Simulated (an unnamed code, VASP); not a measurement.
## One calculation of SiSeS, two programs

```
Si S Se
1.0
     3.37494    0.00000    0.00000
    -1.68747    2.92278    0.00000
     0.00000    0.00000   23.02085
Si S Se
2 2 2
Cartesian
  0.0000 0.0000 5.9569
  2.2500 -1.2990 13.3039
  0.0000 1.9485 7.2604
  2.2500 0.6495 12.0004
  1.6875 0.9743 4.5000
  3.9374 -0.3248 14.7609
```

Alike in both runs: task single point; functional PBE; dispersion D3(BJ); k mesh 9 × 9 × 1; occupations gaussian, width 0.05 eV; no spin polarisation.

|  | VASP | unnamed code |
| --- | --- | --- |
| version | VASP 6.6.1 | unnamed code |
| potentials or method | VASP PAW PBE potentials, release 64 (Si, S, Se), cutoff 400 eV | scalar-relativistic, plane waves, PAW |
| valence electrons in the cell | 32 | 52 |

```tsv
	VASP	unnamed code	unnamed code less VASP
gap on the k mesh at the Fermi level (eV)	0.71	0.71	+0.004
least direct gap on the mesh (eV)	1.46	1.47	+0.004
rms of the force components (eV/Å)	0.018	0.013	-0.0054
```

VASP's potentials hold 32 valence electrons a cell and the unnamed code's 52, so a difference there can come from the potentials and not from the codes. The unnamed code's warnings: xc potential rough in thin density.

Run times:

- unnamed code: 48 s of wall time on 1 thread of an Intel Xeon at 2.5 GHz (Skylake/Cascade Lake), started by `dft run input.yaml --threads 1 --pin off --max-ram 3072MiB --backend cpu --events-out ev --progress --plain --runs-dir out`.

Each time is that of a single run on a shared host, so it is rough. A time includes anything else that the run computed. The unnamed code was a development build.
